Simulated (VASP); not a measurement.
# GeW (Cmmm) in VASP: single point with PBE

Aim: the single point of GeW with PBE.

Program: VASP 6.6.1. These are calculated values, not measurements. Logs are shortened: lines on timing, memory, paths and dates and some standing lists are left out, and cuts for length are marked.

## (1) The cell of the first run

The typed cell holds 2 atoms: a = 3.608 Å, b = 3.608 Å, c = 2.777 Å, α = 90.00°, β = 90.00°, γ = 90.01°.

The cell was generated, and may not be a known phase.

## (2) Single point, PBE

The input, INCAR:

```
ALGO = Normal
EDIFF = 1E-6
ENCUT = 500
GGA = PE
GGA_COMPAT = F
ISIF = 2
ISMEAR = 0
LASPH = T
LCHARG = F
LREAL = F
LWAVE = F
NBANDS = 21
NELM = 120
PREC = Accurate
SIGMA = 0.2
```

The input, KPOINTS:

```
k-points
0
Gamma
  7 7 5
```

The input, POSCAR:

```
GeW
1.0
    2.5512842259     -2.5518695599      0.0000000000
    2.5512842259      2.5518695599      0.0000000000
    0.0000000000      0.0000000000      2.7767733011
Ge W
1 1
Direct
    0.0000000000      0.0000000000      0.0000000000
    0.5000000000      0.5000000000      0.0000000000
```

Potentials or basis: VASP PAW PBE potentials, release 64 (Ge_d, W_sv).

Command:

```console
$ cat potpaw_PBE.64/Ge_d/POTCAR potpaw_PBE.64/W_sv/POTCAR > POTCAR
$ mpirun -np 1 vasp_std > vasp.out
```

OUTCAR:

```text
EDIFF = 1E-6
   ENCUT = 500
   GGA = PE
   ISIF = 2
   ISMEAR = 0
   LASPH = T
   LREAL = F
   NELM = 120
   PREC = Accurate

 ion  position               nearest neighbor table
   1  0.000  0.000  0.000-   2 2.55   2 2.55   2 2.55   2 2.55
   2  0.500  0.500  0.000-   1 2.55   1 2.55   1 2.55   1 2.55

  LATTYP: Found a base centered orthorhombic cell.
 ALAT       =     5.1025684518
 B/A-ratio  =     1.0002294272
 C/A-ratio  =     0.5441912886

  Lattice vectors:

 A1 = (   2.5512842259,  -2.5518695599,   0.0000000000)
 A2 = (   2.5512842259,   2.5518695599,   0.0000000000)
 A3 = (   0.0000000000,   0.0000000000,   2.7767733011)

Analysis of symmetry for initial positions (statically):
=====================================================================
 Subroutine PRICEL returns:
 Original cell was already a primitive cell.

 Routine SETGRP: Setting up the symmetry group for a
 base centered orthorhombic supercell.

 Subroutine GETGRP returns: Found  8 space group operations
 (whereof  8 operations were pure point group operations)
 out of a pool of  8 trial point group operations.

The static configuration has the point symmetry D_2h.

Analysis of symmetry for dynamics (positions and initial velocities):
=====================================================================
 Subroutine PRICEL returns:
 Original cell was already a primitive cell.

 Routine SETGRP: Setting up the symmetry group for a
 base centered orthorhombic supercell.

 Subroutine GETGRP returns: Found  8 space group operations
 (whereof  8 operations were pure point group operations)
 out of a pool of  8 trial point group operations.

The dynamic configuration has the point symmetry D_2h.

 Subroutine INISYM returns: Found  8 space group operations
 (whereof  8 operations are pure point group operations),
 and found     1 'primitive' translations

----------------------------------------------------------------------------------------

                                     Primitive cell

  volume of cell :      36.1566

  direct lattice vectors                    reciprocal lattice vectors
     2.551284226 -2.551869560  0.000000000     0.195979732 -0.195934780  0.000000000
     2.551284226  2.551869560  0.000000000     0.195979732  0.195934780  0.000000000
     0.000000000  0.000000000  2.776773301     0.000000000  0.000000000  0.360130227

[... 72 lines left out ...]
   NGXF,Y,Z  is equivalent  to a cutoff of  25.80, 25.80, 23.95 a.u.
 SYSTEM =  unknown system
   PREC   = accura    normal or accurate (medium, high low for compatibility)
   ISTART =      0    job   : 0-new  1-cont  2-samecut
   ICHARG =      2    charge: 1-file 2-atom 10-const
   ISPIN  =      1    spin polarized calculation?
   LNONCOLLINEAR =      F non collinear calculations
   LSORBIT =      F    spin-orbit coupling
   LASPH  =      T    aspherical Exc in radial PAW
   ENCUT  =  500.0 eV  36.75 Ry    6.06 a.u.   6.58  6.58  5.06*2*pi/ulx,y,z
   NELM   =    120;   NELMIN=  2; NELMDL= -5     # of ELM steps
   EDIFF  = 0.1E-05   stopping-criterion for ELM
   LREAL  =      F    real-space projection
   EDIFFG = 0.1E-04   stopping-criterion for IOM
   NSW    =      0    number of steps for IOM
   IBRION =     -1    ionic relax: 0-MD 1-quasi-New 2-CG
   NFREE  =      0    steps in history (QN), initial steepest desc. (CG)
   ISIF   =      2    stress and relaxation
   ISYM   =      2    0-nonsym 1-usesym 2-fastsym
   POTIM  = 0.5000    time-step for ionic-motion
   TEBEG  =    0.0;   TEEND  =   0.0 temperature during run
   PSTRESS=    0.0 pullay stress
   NELECT =      28.0000    total number of electrons
   NUPDOWN=      -1.0000    fix difference up-down
   EMIN   =  10.00;   EMAX   =-10.00  energy-range for DOS
   EFERMI =   0.00;   METHOD = LEGACY
   ISMEAR =     0;   SIGMA  =   0.20  broadening in eV -4-tet -1-fermi 0-gaus
   EFERMI_NEDOS =   21; number of points for ismear=-14 and -15
   IALGO  =     38    algorithm
   IMIX   =      4    mixing-type and parameters
     AMIX     =   0.40;   BMIX     =  1.00
     AMIX_MAG =   1.60;   BMIX_MAG =  1.00
  volume/ion in A,a.u.               =      18.08       122.00
  Fermi-wavevector in a.u.,A,eV,Ry     =   1.503367  2.840951 30.750683  2.260111
  Thomas-Fermi vector in A             =   2.614486
   LORBIT       =      0    0 simple, 1 ext, 2 COOP (PROOUT), +10 PAW based schemes
   GGA     = PE    functional components
   LHFCALC =     F    Hartree Fock is set to
   AEXX    =    0.0000 exact exchange contribution
   IVDW    =     0    specifies the selected vdW correction
   LEPSILON=     F    determine dielectric tensor
   LRPA    =     F    only Hartree local field effects (RPA)
 non-spin polarized calculation
 Gauss-broadening in eV      SIGMA  =   0.20
  energy-cutoff  :      500.00
  volume of cell :       36.16
 maximum number of plane-waves:       930
   NGX = 13   NGY = 13   NGZ = 11

 number of electron      28.0000023 magnetization

 Free energy of the ion-electron system (eV)
  ---------------------------------------------------
  ext. energy  EPLUGINS =         0.00000000
  ---------------------------------------------------
  free energy    TOTEN  =       -15.59657028 eV

  energy without entropy =      -15.56892436  energy(sigma->0) =      -15.58274732

 E-fermi :   8.2963     XC(G=0): -12.1045

 val. band max:        8.2587635858   @ k =   0.0000   0.0000   0.0000
 cond. band min:       8.3035455098   @ k =  -0.1429   0.1429   0.2000
 fundamental gap:      0.0447819240
 Fermi energy:         8.2962804182

 k-point     1 :       0.0000    0.0000    0.0000
  band No.  band energies     occupation
      1     -65.9473      2.00000
      2     -30.2483      2.00000
      3     -30.2482      2.00000
      4     -29.5845      2.00000
      5     -16.3519      2.00000
      6     -16.1721      2.00000
[... 565 lines left out ...]
     20      17.9561      0.00000
     21      18.5595      0.00000

 [... further k-points ...]
[... 5 lines left out ...]
  --------------------------------------------------------------------------------------
  -------------------------------------------------------------------------------------
  Total       -0.0090128     -0.0261278     -0.0053076     -0.0000000      0.0000000      0.0000000
  in kB       -0.3993747     -1.1577772     -0.2351897     -0.0000000      0.0000000      0.0000000
  external PRESSURE =      -0.5974472 kB  Pullay stress =       0.0000000 kB

 VOLUME and BASIS-vectors are now :
 -----------------------------------------------------------------------------
  energy-cutoff  :      500.00
  volume of cell :       36.16
      direct lattice vectors                 reciprocal lattice vectors
     2.551284226 -2.551869560  0.000000000     0.195979732 -0.195934780  0.000000000
     2.551284226  2.551869560  0.000000000     0.195979732  0.195934780  0.000000000
     0.000000000  0.000000000  2.776773301     0.000000000  0.000000000  0.360130227

 POSITION                                       TOTAL-FORCE (eV/Angst)
 -----------------------------------------------------------------------------------
      0.00000      0.00000      0.00000        -0.000000      0.000000      0.000000
      2.55128      0.00000      0.00000         0.000000     -0.000000      0.000000
 -----------------------------------------------------------------------------------
    total drift:                                0.000000      0.000000     -0.000000

  FREE ENERGIE OF THE ION-ELECTRON SYSTEM (eV)
  ---------------------------------------------------
  free  energy   TOTEN  =       -15.5965702760 eV

  energy  without entropy=      -15.5689243636  energy(sigma->0) =      -15.58274732
```

OSZICAR:

```text
N       E                     dE             d eps       ncg     rms          rms(c)
DAV:   1     0.236511158246E+03    0.23651E+03   -0.15038E+04  2381   0.301E+03
DAV:   2     0.431707986045E+01   -0.23219E+03   -0.22508E+03  2128   0.637E+02
DAV:   3    -0.159081950040E+02   -0.20225E+02   -0.19851E+02  2271   0.123E+02
DAV:   4    -0.163724163084E+02   -0.46422E+00   -0.46374E+00  2261   0.196E+01
DAV:   5    -0.163792504219E+02   -0.68341E-02   -0.68339E-02  2354   0.275E+00    0.160E+01
DAV:   6    -0.156775795337E+02    0.70167E+00   -0.19734E+00  2422   0.103E+01    0.470E+00
DAV:   7    -0.156141638586E+02    0.63416E-01   -0.12549E-01  2480   0.410E+00    0.253E+00
DAV:   8    -0.155970350880E+02    0.17129E-01   -0.33757E-02  2397   0.163E+00    0.245E-01
DAV:   9    -0.155965698190E+02    0.46527E-03   -0.27990E-03  2451   0.735E-01    0.666E-02
DAV:  10    -0.155965783144E+02   -0.84953E-05   -0.10697E-04  2238   0.868E-02    0.241E-02
DAV:  11    -0.155965708415E+02    0.74728E-05   -0.43631E-05  2510   0.106E-01    0.106E-02
DAV:  12    -0.155965702760E+02    0.56554E-06   -0.21402E-06  1924   0.197E-02
   1 F= -.15596570E+02 E0= -.15582747E+02  d E =-.276459E-01
```

stdout:

```text
POSCAR found type information on POSCAR GeW
 POSCAR found :  2 types and       2 ions
 scaLAPACK will be used
 LDA part: xc-table for (Slater+PW92), standard interpolation
 POSCAR, INCAR and KPOINTS ok, starting setup
 FFT: planning ... GRIDC
 FFT: planning ... GRID_SOFT
 FFT: planning ... GRID
 WAVECAR not read
 entering main loop
```

Wall time 24 s (1 thread of Intel Xeon (Emerald Rapids), shared host); peak memory 0.16 GiB.

Results:

```
Free energy            : -15.5966 eV
Pressure               : -0.1 GPa
Band gap on the k mesh : zero (bands 14 and 15 overlap by 2.24 eV)
```

Caveat: the k points lie up to 0.45 Å⁻¹ apart, too coarse for converged energies and pressures of a metal; spin-orbit coupling is left out, which moves the levels of the heavy elements.

The gap in the log of VASP goes by the Fermi energy; the results here count the filled bands.